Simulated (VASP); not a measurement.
# Si16C15 (a cell with a defect) in VASP: single point with PBE

Aim: the single point of Si16C15 (a cell with a defect) with PBE.

Everything below comes from runs of VASP 6.6.1. Logs are shortened: lines on timing, memory, paths and dates and some standing lists are left out, and cuts for length are marked.

### Step 1. The cell of the first run

The cell holds a defect, 31 atoms: a = 6.188 Å, b = 6.188 Å, c = 10.129 Å, α = 90.00°, β = 90.00°, γ = 120.00°.

### Step 2. Single point, PBE, collinear spin

Contents of INCAR:

```
PREC = Accurate
ENCUT = 520
EDIFF = 1E-6
ISMEAR = -1
SIGMA = 0.01
LREAL = Auto
LASPH = T
NELM = 200
ALGO = Normal
ISIF = 2
LWAVE = F
LCHARG = F
ISPIN = 2
MAGMOM = 0 0.01 0 0 0 0.01 0 0 0 0.02 0 0 0 0.01 0.1 0.01 0.02 0.01 0 0.02 0.03 0 0 0.02 0.01 0.01 0.01 0.02 0.04 0.01 0
LORBIT = 11
NUPDOWN = 1.0
GGA = PE
NBANDS = 87
NELECT = 123.0
GGA_COMPAT = F
```

Contents of KPOINTS:

```
Automatic mesh
0
Gamma
  1 1 1
```

Contents of POSCAR:

```
Si16C15
1.0
    6.1879230256      0.0000000581      0.0000000000
   -3.0939615631      5.3588985078      0.0000000000
    0.0000000000      0.0000000000     10.1287833594
Si C
16 15
Direct
    0.3342892894      0.1675382983      0.9369412434
    0.1530788798      0.3218663469      0.4368212512
   -0.0001513206      0.0002721623      0.6865476136
   -0.0024629577     -0.0016289125      0.1867632986
    0.3337593016      0.6645814748      0.9369698803
    0.1636020630      0.8345192308      0.4361385932
   -0.0015044358      0.4979035836      0.6882390520
    0.0000950199      0.5017455119      0.1865461862
    0.8334360215      0.1653180248      0.9369602296
    0.6730557077      0.3251608243      0.4338033789
    0.5014172339      0.0007463742      0.6882503069
    0.4954996433     -0.0022653394      0.1867942482
    0.8324233662      0.6657624591      0.9364933858
    0.6733714396      0.8410822097      0.4396287084
    0.5006562685      0.5034489729      0.6848689189
    0.4968836750      0.4993167150      0.1870609064
    0.3362159855      0.1685470724      0.7458117620
    0.1636372897      0.3327321558      0.2508655952
   -0.0013230455     -0.0011255464      0.5008897974
   -0.0002770669     -0.0000556665     -0.0003863400
    0.3326645816      0.6647456099      0.7471514658
    0.1634883174      0.8338999234      0.2500445339
    0.0009740143      0.5035667438      0.5022022005
   -0.0012970032      0.4996939236     -0.0008590117
    0.8342742924      0.1649244348      0.7494481671
    0.6644536116      0.3349440682      0.2500550775
    0.4948818415     -0.0023355200      0.5021881922
    0.4990829402     -0.0010614547     -0.0005506707
    0.8340341941      0.6664278902      0.7470319881
    0.6617662727      0.8307604906      0.2517825174
    0.4995305796      0.4998570665      0.0004029516
```

Potentials or basis: VASP PAW PBE potentials, release 64 (Si, C).

Started as:

```bash
> cat potpaw_PBE.64/Si/POTCAR potpaw_PBE.64/C/POTCAR > POTCAR
> mpirun -np 1 vasp_gam > vasp.out
```

OUTCAR:

```text
PREC = Accurate
   ENCUT = 520
   EDIFF = 1E-6
   ISMEAR = -1
   LREAL = Auto
   LASPH = T
   NELM = 200
   ISIF = 2
   ISPIN = 2
   LORBIT = 11
   NUPDOWN = 1.0
   GGA = PE
   NELECT = 123.0

 ion  position               nearest neighbor table
   1  0.334  0.168  0.937-  31 1.89  28 1.90  20 1.90  17 1.94   5 3.08  13 3.08  11 3.09  12 3.09
                             9 3.09  16 3.10   9 3.10  13 3.11   3 3.11   4 3.11   5 3.11  15 3.12
   2  0.153  0.322  0.437-  19 1.85  18 1.88  23 1.91  14 2.97  10 2.98   6 3.05   3 3.06   4 3.07
                             8 3.10   7 3.10  15 3.13  16 3.13   6 3.14
   3  1.000  0.000  0.687-  19 1.88  25 1.88  29 1.89  17 1.90  14 3.05   2 3.06  15 3.08   7 3.08
                            11 3.09   6 3.09   9 3.10  13 3.10  11 3.10   7 3.10   1 3.11  15 3.11
   4  0.998  0.998  0.187-  22 1.88  20 1.90  18 1.91  30 1.92   2 3.07   8 3.08   6 3.08  12 3.08
                             9 3.09  16 3.09  16 3.09  14 3.09  13 3.10  12 3.10   8 3.11   1 3.11
   5  0.334  0.665  0.937-  31 1.88  28 1.90  24 1.90  21 1.92   1 3.08  13 3.08  16 3.08   9 3.09
                             7 3.09   9 3.10   8 3.10  12 3.10  11 3.10  15 3.10  13 3.11   1 3.11
   6  0.164  0.835  0.436-  19 1.88  22 1.88  23 1.90  27 1.90   2 3.05  14 3.05   4 3.08  12 3.09
                             3 3.09   8 3.09  10 3.10  10 3.10   7 3.13  11 3.13  14 3.13   2 3.14
   7  0.998  0.498  0.688-  29 1.88  23 1.88  21 1.89  25 1.89  11 3.08   3 3.08   9 3.09  13 3.09
                            15 3.09   5 3.09  15 3.10   2 3.10   3 3.10  11 3.11  10 3.11   6 3.13
   8  0.000  0.502  0.187-  22 1.89  18 1.90  24 1.90  26 1.91  10 3.06  12 3.07   4 3.08  16 3.08
                             6 3.09  13 3.09   5 3.10   2 3.10   9 3.11  16 3.11   4 3.11  12 3.12
   9  0.833  0.165  0.937-  20 1.89  25 1.90  24 1.90  28 1.90  11 3.08   7 3.09  13 3.09   4 3.09
                             1 3.09   5 3.09   5 3.10   1 3.10   3 3.10  13 3.10   8 3.11  12 3.11
  10  0.673  0.325  0.434-  26 1.86  27 1.89  23 1.89   2 2.98  14 3.00  12 3.06   8 3.06   6 3.10
                             6 3.10  11 3.11   7 3.11  16 3.13
  11  0.501  0.001  0.688-  17 1.88  27 1.88  25 1.89  21 1.90  15 3.08   7 3.08  14 3.08   9 3.08
                             3 3.09   1 3.09   5 3.10   3 3.10  10 3.11   7 3.11  15 3.11   6 3.13
  12  0.495  0.998  0.187-  22 1.89  28 1.90  30 1.90  26 1.92  10 3.06   8 3.07   4 3.08  16 3.09
                             6 3.09   1 3.09   5 3.10  16 3.10   4 3.10   9 3.11   8 3.12  14 3.13
  13  0.832  0.666  0.936-  24 1.89  31 1.90  20 1.90  29 1.92   5 3.08   1 3.08   7 3.09   9 3.09
                             8 3.09   4 3.10   9 3.10   3 3.10   1 3.11   5 3.11  15 3.11  16 3.11
  14  0.673  0.841  0.440-  19 1.85  30 1.90  27 1.91   2 2.97  10 3.00   3 3.05   6 3.05  15 3.07
                            11 3.08   4 3.09  12 3.13   6 3.13  16 3.15
  15  0.501  0.503  0.685-  21 1.87  29 1.89  17 1.90  14 3.07  11 3.08   3 3.08   7 3.09   7 3.10
                             5 3.10   3 3.11  13 3.11  11 3.11   1 3.12   2 3.13
  16  0.497  0.499  0.187-  26 1.89  31 1.89  30 1.89  18 1.90   8 3.08   5 3.08  12 3.09   4 3.09
                             4 3.09   1 3.10  12 3.10   8 3.11  13 3.11  10 3.13   2 3.13  14 3.15
  17  0.336  0.169  0.746-  11 1.88  15 1.90   3 1.90   1 1.94
  18  0.164  0.333  0.251-   2 1.88   8 1.90  16 1.90   4 1.91
  19  0.999  0.999  0.501-   2 1.85  14 1.85   3 1.88   6 1.88
  20  1.000  1.000  1.000-   9 1.89   4 1.90  13 1.90   1 1.90
  21  0.333  0.665  0.747-  15 1.87   7 1.89  11 1.90   5 1.92
  22  0.163  0.834  0.250-   4 1.88   6 1.88  12 1.89   8 1.89
  23  0.001  0.504  0.502-   7 1.88  10 1.89   6 1.90   2 1.91
  24  0.999  0.500  0.999-  13 1.89   8 1.90   9 1.90   5 1.90
  25  0.834  0.165  0.749-   3 1.88  11 1.89   7 1.89   9 1.90
  26  0.664  0.335  0.250-  10 1.86  16 1.89   8 1.91  12 1.92
  27  0.495  0.998  0.502-  11 1.88  10 1.89   6 1.90  14 1.91
  28  0.499  0.999  0.999-   1 1.90  12 1.90   9 1.90   5 1.90
  29  0.834  0.666  0.747-   7 1.88   3 1.89  15 1.89  13 1.92
  30  0.662  0.831  0.252-  16 1.89  12 1.90  14 1.90   4 1.92
  31  0.500  0.500  0.000-   5 1.88  16 1.89   1 1.89  13 1.90

  LATTYP: Found a hexagonal cell.
 ALAT       =     6.1879230256
 C/A-ratio  =     1.6368631797

  Lattice vectors:

 A1 = (   6.1879230256,   0.0000000581,   0.0000000000)
 A2 = (  -3.0939615631,   5.3588985078,   0.0000000000)
 A3 = (   0.0000000000,   0.0000000000,  10.1287833594)

Analysis of symmetry for initial positions (statically):
=====================================================================
 Subroutine PRICEL returns:
 Original cell was already a primitive cell.

 Routine SETGRP: Setting up the symmetry group for a
 hexagonal supercell.

 Subroutine GETGRP returns: Found  1 space group operations
 (whereof  1 operations were pure point group operations)
 out of a pool of 24 trial point group operations.

The static configuration has the point symmetry C_1 .

Analysis of symmetry for dynamics (positions and initial velocities):
=====================================================================
 Subroutine PRICEL returns:
 Original cell was already a primitive cell.

 Routine SETGRP: Setting up the symmetry group for a
 hexagonal supercell.
[... 156 lines left out ...]
   NSW    =      0    number of steps for IOM
   IBRION =     -1    ionic relax: 0-MD 1-quasi-New 2-CG
   NFREE  =      0    steps in history (QN), initial steepest desc. (CG)
   ISIF   =      2    stress and relaxation
   ISYM   =      2    0-nonsym 1-usesym 2-fastsym
   POTIM  = 0.5000    time-step for ionic-motion
   TEBEG  =    0.0;   TEEND  =   0.0 temperature during run
   PSTRESS=    0.0 pullay stress
   NELECT =     123.0000    total number of electrons
   NUPDOWN=       1.0000    fix difference up-down
   EMIN   =  10.00;   EMAX   =-10.00  energy-range for DOS
   EFERMI =   0.00;   METHOD = LEGACY
   ISMEAR =    -1;   SIGMA  =   0.01  broadening in eV -4-tet -1-fermi 0-gaus
   EFERMI_NEDOS =   21; number of points for ismear=-14 and -15
   IALGO  =     38    algorithm
   IMIX   =      4    mixing-type and parameters
     AMIX     =   0.40;   BMIX     =  1.00
     AMIX_MAG =   1.60;   BMIX_MAG =  1.00
  volume/ion in A,a.u.               =      10.83        73.12
  Fermi-wavevector in a.u.,A,eV,Ry     =   1.171253  2.213347 18.664922  1.371833
  Thomas-Fermi vector in A             =   2.307699
   LORBIT       =     11    0 simple, 1 ext, 2 COOP (PROOUT), +10 PAW based schemes
   GGA     = PE    functional components
   LHFCALC =     F    Hartree Fock is set to
   AEXX    =    0.0000 exact exchange contribution
   IVDW    =     0    specifies the selected vdW correction
   LEPSILON=     F    determine dielectric tensor
   LRPA    =     F    only Hartree local field effects (RPA)
 spin polarized calculation
  energy-cutoff  :      520.00
  volume of cell :      335.88
 maximum number of plane-waves:      4519
 NGX is ok and might be reduce to    48

 number of electron     123.0000002 magnetization       0.9999823

 Free energy of the ion-electron system (eV)
  ---------------------------------------------------
  ext. energy  EPLUGINS =         0.00000000
  ---------------------------------------------------
  free energy    TOTEN  =      -220.10086063 eV

  energy without entropy =     -220.10085959  energy(sigma->0) =     -220.10086011

 E-fermi :   8.4391     XC(G=0): -11.0918

 val. band max:        9.7559156741   @ k =   0.0000   0.0000   0.0000
 cond. band min:      10.0052304716   @ k =   0.0000   0.0000   0.0000
 fundamental gap:      0.2493147975
 Fermi energy:         9.8805731237

 spin component 1

 k-point     1 :       0.0000    0.0000    0.0000
  band No.  band energies     occupation
      1      -7.3380      1.00000
      2      -6.1707      1.00000
      3      -6.0829      1.00000
      4      -4.3583      1.00000
      5      -4.1778      1.00000
      6      -3.8673      1.00000
[... 65 lines left out ...]
     72      12.1656      0.00000
     73      12.1910      0.00000
 Fermi energy:         8.4390578598

 spin component 2

 k-point     1 :       0.0000    0.0000    0.0000
  band No.  band energies     occupation
      1      -7.3033      1.00000
      2      -6.1436      1.00000
      3      -6.0515      1.00000
      4      -4.3398      1.00000
      5      -4.1582      1.00000
      6      -3.8346      1.00000
[... 65 lines left out ...]
     72      12.2167      0.00000
     73      12.2194      0.00000
 [bands above 73 left out]

------------------------ aborting loop because EDIFF is reached ----------------------------------------

  FORCE on cell =-STRESS in cart. coord.  units (eV):
  Direction    XX          YY          ZZ          XY          YZ          ZX
  --------------------------------------------------------------------------------------
  -------------------------------------------------------------------------------------
  Total        2.0082286      0.1322947    -18.6733921      0.2640049      0.9462537     -0.0344202
  in kB        9.5795697      0.6310669    -89.0750512      1.2593453      4.5137808     -0.1641900
  external PRESSURE =     -26.2881382 kB  Pullay stress =       0.0000000 kB

 VOLUME and BASIS-vectors are now :
 -----------------------------------------------------------------------------
  energy-cutoff  :      520.00
  volume of cell :      335.88
      direct lattice vectors                 reciprocal lattice vectors
     6.187923026  0.000000058  0.000000000     0.161605112  0.093302757  0.000000000
    -3.093961563  5.358898508  0.000000000    -0.000000002  0.186605511  0.000000000
     0.000000000  0.000000000 10.128783359     0.000000000  0.000000000  0.098728541

 POSITION                                       TOTAL-FORCE (eV/Angst)
 -----------------------------------------------------------------------------------
      1.55020      0.89782      9.49007        -0.109255     -0.088544      0.244813
     -0.04860      1.72485      4.42447        -1.481070      0.340010     -1.430533
      6.18614      0.00146      6.95389         0.379212     -0.130900      1.477594
      3.08376      5.35017      1.89168        -0.110499     -0.013948      0.163584
      0.00909      3.56142      9.49036        -0.299343      0.115583      0.258133
     -1.56961      4.47210      4.41755         0.379325     -0.329731      0.099882
[... 23 lines left out ...]
      1.52462      4.45196      2.55025         0.174349      0.094628     -0.205021
      1.54452      2.67868      0.00408         0.049979     -0.061583     -0.190176
 -----------------------------------------------------------------------------------
    total drift:                                0.039945      0.008544      0.002830

  FREE ENERGIE OF THE ION-ELECTRON SYSTEM (eV)
  ---------------------------------------------------
  free  energy   TOTEN  =      -220.1008606283 eV

  energy  without entropy=     -220.1008595897  energy(sigma->0) =     -220.10086011

 total charge

# of ion       s       p       d       tot
------------------------------------------
    1        0.666   0.962   0.000   1.628
    2        0.720   0.900   0.000   1.621
    3        0.664   0.976   0.000   1.640
    4        0.665   0.963   0.000   1.629
    5        0.666   0.967   0.000   1.633
    6        0.676   0.976   0.000   1.653
[... 23 lines left out ...]
   30        0.785   1.754   0.000   2.540
   31        0.777   1.788   0.000   2.565
--------------------------------------------------
tot         22.684  41.725   0.000  64.409

 magnetization (x)

# of ion       s       p       d       tot
------------------------------------------
    1        0.000   0.004   0.000   0.005
    2        0.004   0.020   0.000   0.024
    3        0.003  -0.001   0.000   0.002
    4        0.000   0.002   0.000   0.002
    5        0.000   0.005   0.000   0.005
    6        0.012   0.008   0.000   0.020
[... 23 lines left out ...]
   30        0.001   0.008   0.000   0.008
   31       -0.000   0.000   0.000  -0.000
--------------------------------------------------
tot          0.123   0.311   0.000   0.434
```

Run time: 2.4 min. Hardware: 1 thread of Intel Xeon 8481C, shared host; peak memory 0.53 GiB.

What came out:

```
Free energy                                           : -220.1009 eV
Largest force                                         : 2.087 eV/Å
Net moment                                            : 1.00 μB per cell
Site moments                                          : Si +0.01, +0.02, +0.00, +0.17 (each value once); C +0.02, +0.01, +0.00, +0.03, -0.00 (each value once) μB
Valence electrons inside the program's atomic spheres : Si 1.63, 1.62, 1.64, 1.65, 1.60 (each value once); C 2.54, 2.55, 2.57, 2.56, 2.52, 2.53 (each value once)
```

Forces on the atoms (eV/Å):
```
Si  -0.109 -0.089  0.245
Si  -1.481  0.340 -1.431
Si   0.379 -0.131  1.478
Si  -0.110 -0.014  0.164
Si  -0.299  0.116  0.258
Si   0.379 -0.330  0.100
Si   0.082  0.272  1.057
Si  -0.232 -0.027  0.194
Si  -0.118  0.061  0.556
Si   1.059 -0.417 -0.863
Si  -0.164 -0.225  0.999
Si   0.032  0.157  0.232
Si   0.034  0.130  0.353
Si  -0.843  0.925 -1.569
Si   0.288 -0.044  1.831
Si   0.049  0.054  0.114
C   -0.302 -0.096 -0.227
C    0.179 -0.129 -0.300
C    0.755 -0.510  0.223
C   -0.086  0.017 -0.316
C   -0.383  0.261 -0.168
C    0.146 -0.009 -0.279
C    0.063  0.115 -0.228
C    0.183 -0.208 -0.214
C   -0.155  0.047 -0.664
C    0.191 -0.314 -0.392
C   -0.083 -0.217 -0.171
C    0.220  0.046 -0.376
C    0.102  0.186 -0.211
C    0.174  0.095 -0.205
C    0.050 -0.062 -0.190
```

Caveat: the k points lie up to 1.17 Å⁻¹ apart, too coarse for converged energies, forces and pressures; the cell carries a net charge on a neutralising background, which shifts energy and pressure; the cell is charged against a uniform background, so pressure and absolute levels hang on convention; the total moment is fixed, so each spin has its own Fermi level and the state may be an excited one.
